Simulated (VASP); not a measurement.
Wanted: the native input for a VASP 6.6.1 run.

- Task: relaxation of the atoms
- Functional: PBE
- Potentials or basis: VASP PAW PBE potentials, release 64 (Ti_sv, S)
- Cutoff: 450 eV
- k mesh: 4 × 4 × 1
- Occupations: gaussian, width 0.1 eV
- Spin: no spin polarisation
- Dipole correction: yes
- Atoms held fixed (from 0): [0, 1, 2, 3, 4, 5, 6, 7, 8, 9, 10, 11, 12, 13, 14, 15]
- Further INCAR settings: ALGO = Normal; EDIFF = 1e-07; NELMDL = -8; IBRION = 2; EDIFFG = -0.025; NSW = 36
- Atoms held along some axes (from 0): atom 16 along a and b

The structure of Ti16S lies in POSCAR:

```
Ti16S
1.0
    6.5106718526      0.0000000000      0.0000000000
    0.0000000000      6.5106718526      0.0000000000
    0.0000000000      0.0000000000     20.1793674177
Ti S
16 1
Selective dynamics
Direct
    0.2500000000      0.2500000000      0.1982222692  F F F
    0.2500000000      0.7500000000      0.1982222692  F F F
    0.7500000000      0.2500000000      0.1982222692  F F F
    0.7500000000      0.7500000000      0.1982222692  F F F
    0.0000000000      0.0000000000      0.2788822785  F F F
    0.0000000000      0.5000000000      0.2788822785  F F F
    0.5000000000      0.0000000000      0.2788822785  F F F
    0.5000000000      0.5000000000      0.2788822785  F F F
    0.2500000000      0.2500000000      0.3551865279  F F F
    0.2500000000      0.7500000000      0.3551865279  F F F
    0.7500000000      0.2500000000      0.3551865279  F F F
    0.7500000000      0.7500000000      0.3551865279  F F F
    0.0000000000      0.0000000000      0.4301109761  F F F
    0.0000000000      0.5000000000      0.4301109761  F F F
    0.5000000000      0.0000000000      0.4301109761  F F F
    0.5000000000      0.5000000000      0.4301109761  F F F
    0.2500000000      0.2500000000      0.4707465413  F F T
```

These files were run (other wordings do the same):

INCAR

```
SYSTEM = Ti16S
PREC     = Accurate       ! precision mode
ENCUT    = 450            ! plane-wave cutoff, eV
EDIFF    = 1E-7           ! SCF threshold, eV
ISMEAR   = 0              ! smearing method
SIGMA    = 0.1            ! smearing width, eV
LREAL    = .FALSE.        ! projectors in reciprocal space
LASPH    = .TRUE.         ! aspherical terms in the spheres
NELM     = 120            ! most SCF steps
ALGO     = Normal         ! electronic algorithm
ISIF     = 2              ! what is computed and relaxed
LWAVE    = .FALSE.        ! write WAVECAR
LCHARG   = .FALSE.        ! write CHGCAR
LDIPOL   = .TRUE.       
IDIPOL   = 3            
DIPOL    = 0.5 0.5 0.325
GGA      = PE             ! functional
IBRION   = 2              ! ionic algorithm
NSW      = 36             ! ionic steps
EDIFFG   = -0.025         ! ionic threshold
GGA_COMPAT= .FALSE.      
NELMIN   = 4            
NELMDL   = -8           
KPAR     = 4
```

KPOINTS

```
regular mesh
0
G
  4 4 1
  0 0 0
```

Potentials or basis: VASP PAW PBE potentials, release 64 (Ti_sv, S).

Command:

```console
$ cat potpaw_PBE.64/Ti_sv/POTCAR potpaw_PBE.64/S/POTCAR > POTCAR
$ mpirun -np 4 vasp_std > vasp.out
```

It gave:

- Energy gained by relaxing: 11.3 meV/atom
- Ionic steps: 4
- Band gap on the k mesh: zero (bands 99 and 100 overlap by 0.16 eV)

It took 27 min on 4 MPI ranks on Intel(R) Xeon(R) 6975P-C (Granite Rapids), on a shared host, peak memory 0.96 GiB a rank.
